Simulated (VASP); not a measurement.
Input of a VASP 6.6.1 run:

The input INCAR:

```
PREC = Accurate
ENCUT = 750
EDIFF = 1E-6
ISMEAR = 0
SIGMA = 0.2
LREAL = F
LASPH = T
NELM = 120
ALGO = Normal
ISIF = 2
LWAVE = F
LCHARG = F
GGA = PE
NBANDS = 16
GGA_COMPAT = F
```

Contents of KPOINTS:

```
regular mesh
0
Gamma
  6 6 6
```

POSCAR

```
Li4Si
1.0
   -2.2730904408      2.2730904408      3.5654926450
    2.2730904408     -2.2730904408      3.5654926450
    2.2730904408      2.2730904408     -3.5654926450
Li Si
4 1
Direct
    0.7500000000      0.2500000000      0.5000000000
    0.3488800279      0.3488800279      0.0000000000
    0.6511199721      0.6511199721      0.0000000000
    0.2500000000      0.7500000000      0.5000000000
    0.0000000000      0.0000000000      0.0000000000
```

Potentials or basis: VASP PAW PBE potentials, release 64 (Li_sv, Si).

Command:

```sh
$ cat potpaw_PBE.64/Li_sv/POTCAR potpaw_PBE.64/Si/POTCAR > POTCAR
$ mpirun -np 1 vasp_std > vasp.out
```

(1) What does it give for the largest force?

(2) Estimate the pressure.

Answers

(1) 0.008 eV/Å.

(2) 0.4 GPa.

Timing: the PBE single point behind this (5 atoms in its input) took 70 s on one MPI rank of Intel Xeon 8481C. The host was shared with other jobs, which can slow a run.
